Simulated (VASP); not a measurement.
# I (Im-3m) in VASP: notebook, part 2 of 2

VASP 6.6.1.

## 5. Single point, PBE

This run uses another cell than the first one, of 38.14 Å³/atom.

The input, INCAR:

```
SYSTEM = I
  PREC = Accurate
  ENCUT = 520
  EDIFF = 1E-6
  ISMEAR = -1
  SIGMA = 0.06122561905347299
  LREAL = .False.
  LASPH = .True.
  NELM = 80
  ALGO = Normal
  ISIF = 2
  LWAVE = .False.
  LCHARG = .True.
  GGA = PE
  LELF = .True.
  LVHAR = .True.
  NBANDS = 10
```

The input, KPOINTS:

```
regular mesh
0
Gamma
  37 37 37
  0 0 0
```

The input, POSCAR:

```
I
1.0
   -2.1205183481      2.1205183481      2.1205183481
    2.1205183481     -2.1205183481      2.1205183481
    2.1205183481      2.1205183481     -2.1205183481
I
1
Direct
    0.0000000000      0.0000000000      0.0000000000
```

Potentials or basis: VASP PAW PBE potentials, release 64 (I).

Started as:

```console
$ cat potpaw_PBE.64/I/POTCAR > POTCAR
$ mpirun -np 1 vasp_std > vasp.out
```

OUTCAR:

```text
SYSTEM = I
   PREC = Accurate
   ENCUT = 520
   EDIFF = 1E-6
   ISMEAR = -1
   LREAL = .False.
   LASPH = .True.
   NELM = 80
   ISIF = 2
   GGA = PE

 ion  position               nearest neighbor table
   1  0.000  0.000  0.000-

  LATTYP: Found a body centered cubic cell.
 ALAT       =     4.2410366962

  Lattice vectors:

 A1 = (  -2.1205183481,   2.1205183481,   2.1205183481)
 A2 = (   2.1205183481,  -2.1205183481,   2.1205183481)
 A3 = (   2.1205183481,   2.1205183481,  -2.1205183481)

Analysis of symmetry for initial positions (statically):
=====================================================================
 Subroutine PRICEL returns:
 Original cell was already a primitive cell.

 Routine SETGRP: Setting up the symmetry group for a
 body centered cubic supercell.

 Subroutine GETGRP returns: Found 48 space group operations
 (whereof 48 operations were pure point group operations)
 out of a pool of 48 trial point group operations.

The static configuration has the point symmetry O_h .

Analysis of symmetry for dynamics (positions and initial velocities):
=====================================================================
 Subroutine PRICEL returns:
 Original cell was already a primitive cell.

 Routine SETGRP: Setting up the symmetry group for a
 body centered cubic supercell.

 Subroutine GETGRP returns: Found 48 space group operations
 (whereof 48 operations were pure point group operations)
 out of a pool of 48 trial point group operations.

The dynamic configuration has the point symmetry O_h .

 Subroutine INISYM returns: Found 48 space group operations
 (whereof 48 operations are pure point group operations),
 and found     1 'primitive' translations

----------------------------------------------------------------------------------------

                                     Primitive cell

[... 110 lines left out ...]
  Fermi-wavevector in a.u.,A,eV,Ry     =   0.930348  1.758103 11.776490  0.865548
  Thomas-Fermi vector in A             =   2.056727
   LORBIT       =      0    0 simple, 1 ext, 2 COOP (PROOUT), +10 PAW based schemes
   GGA     = PE    functional components
   LHFCALC =     F    Hartree Fock is set to
   AEXX    =    0.0000 exact exchange contribution
   IVDW    =     0    specifies the selected vdW correction
   LEPSILON=     F    determine dielectric tensor
   LRPA    =     F    only Hartree local field effects (RPA)
 non-spin polarized calculation
  energy-cutoff  :      520.00
  volume of cell :       38.14
 maximum number of plane-waves:      1055
   NGX = 13   NGY = 13   NGZ = 13

 number of electron       6.9999998 magnetization

 Free energy of the ion-electron system (eV)
  ---------------------------------------------------
  ext. energy  EPLUGINS =         0.00000000
  ---------------------------------------------------
  free energy    TOTEN  =        -1.05743374 eV

  energy without entropy =       -1.03107637  energy(sigma->0) =       -1.04425506

 E-fermi :   3.5775     XC(G=0):  -8.7192

 val. band max:        3.5773453969   @ k =  -0.4865   0.4865   0.1081
 cond. band min:       3.5790650891   @ k =   0.4054   0.1892  -0.0000
 fundamental gap:      0.0017196921
 Fermi energy:         3.5775025148

 k-point     1 :       0.0000    0.0000    0.0000
  band No.  band energies     occupation
      1      -9.4582      2.00000
      2       4.2861      0.00002
      3       4.2861      0.00002
      4       4.2861      0.00002
      5      10.1916      0.00000
      6      13.3351      0.00000
      7      13.3351      0.00000
      8      13.3351      0.00000
      9      15.5149      0.00000
     10      15.5149      0.00000
[... 287 lines left out ...]
 k-point    24 :       0.1351    0.0270    0.0000
  band No.  band energies     occupation
      1      -9.2485      2.00000
      2       2.9958      1.99985
      3       3.9265      0.00667
      4       4.2172      0.00006
      5      11.0758      0.00000
      6      12.4841      0.00000
      7      12.8854      0.00000
      8      14.3723      0.00000
      9      14.6270      0.00000
     10      15.1127      0.00000

 [... further k-points ...]

------------------------ aborting loop because EDIFF is reached ----------------------------------------

  FORCE on cell =-STRESS in cart. coord.  units (eV):
  Direction    XX          YY          ZZ          XY          YZ          ZX
  --------------------------------------------------------------------------------------
  -------------------------------------------------------------------------------------
  Total       -0.2793484     -0.2793484     -0.2793484     -0.0000000     -0.0000000      0.0000000
  in kB      -11.7346665    -11.7346665    -11.7346665     -0.0000000     -0.0000000      0.0000000
  external PRESSURE =     -11.7346665 kB  Pullay stress =       0.0000000 kB

 VOLUME and BASIS-vectors are now :
 -----------------------------------------------------------------------------
  energy-cutoff  :      520.00
  volume of cell :       38.14
      direct lattice vectors                 reciprocal lattice vectors
    -2.120518348  2.120518348  2.120518348     0.000000000  0.235791405  0.235791405
     2.120518348 -2.120518348  2.120518348     0.235791405  0.000000000  0.235791405
     2.120518348  2.120518348 -2.120518348     0.235791405  0.235791405  0.000000000

 POSITION                                       TOTAL-FORCE (eV/Angst)
 -----------------------------------------------------------------------------------
      0.00000      0.00000      0.00000        -0.000000      0.000000     -0.000000
 -----------------------------------------------------------------------------------
    total drift:                                0.000000      0.000000     -0.000000

  FREE ENERGIE OF THE ION-ELECTRON SYSTEM (eV)
  ---------------------------------------------------
  free  energy   TOTEN  =        -1.0574337430 eV

  energy  without entropy=       -1.0310763708  energy(sigma->0) =       -1.04425506
```

stdout:

```text
POSCAR found type information on POSCAR I
 POSCAR found :  1 types and       1 ions
 scaLAPACK will be used
 LDA part: xc-table for (Slater+PW92), standard interpolation
 POSCAR, INCAR and KPOINTS ok, starting setup
 FFT: planning ... GRIDC
 FFT: planning ... GRID_SOFT
 FFT: planning ... GRID
 WAVECAR not read
 entering main loop
```

Run time: 3.9 min. Hardware: 1 thread of Oxide Virtual Turin-like, shared host; peak memory 0.51 GiB.

What came out:

| Property | Result |
| --- | --- |
| Free energy | -1.0574 eV |
| Pressure | -1.2 GPa |
| Band gap on the k mesh | zero (an odd number of electrons rules out a gap without spin polarisation) |

Levels at points of the mesh, in eV from the Fermi level:
| k point | band 1 | band 2 | band 3 | band 4 | band 5 | band 6 | band 7 | band 8 | band 9 |
| --- | --- | --- | --- | --- | --- | --- | --- | --- | --- |
| (0.00, 0.00, 0.00) | -13.04 | 0.71 | 0.71 | 0.71 | 6.61 | 9.76 | 9.76 | 9.76 | 11.94 |

Caveat: spin-orbit coupling is left out, which moves the levels of the heavy elements; an odd number of electrons without spin polarisation forces a metal; a magnetic or distorted state may lie lower.

## 6. Summary

| cell | gap on the mesh (eV) | pressure (GPa) |
| --- | --- | --- |
| a = 3.602 Å, angles 109.5°, 1 atom | none | 0.0 |
| a = 3.626 Å, angles 109.5°, 1 atom | none | -0.5 |
| a = 3.650 Å, angles 109.5°, 1 atom | none | -0.8 |
| a = 3.673 Å, angles 109.5°, 1 atom | none | -1.2 |

Alike in all rows: task single point; level PBE; potentials or basis VASP PAW PBE potentials, release 64 (I); no spin polarisation; k mesh 37 × 37 × 37; cutoff (eV) 520; smearing fermi-dirac 0.0612256 eV.

Caveats: spin-orbit coupling is left out, which moves the levels of the heavy elements; an odd number of electrons without spin polarisation forces a metal; a magnetic or distorted state may lie lower.

Absolute energies hang on the potentials; compare differences alone.
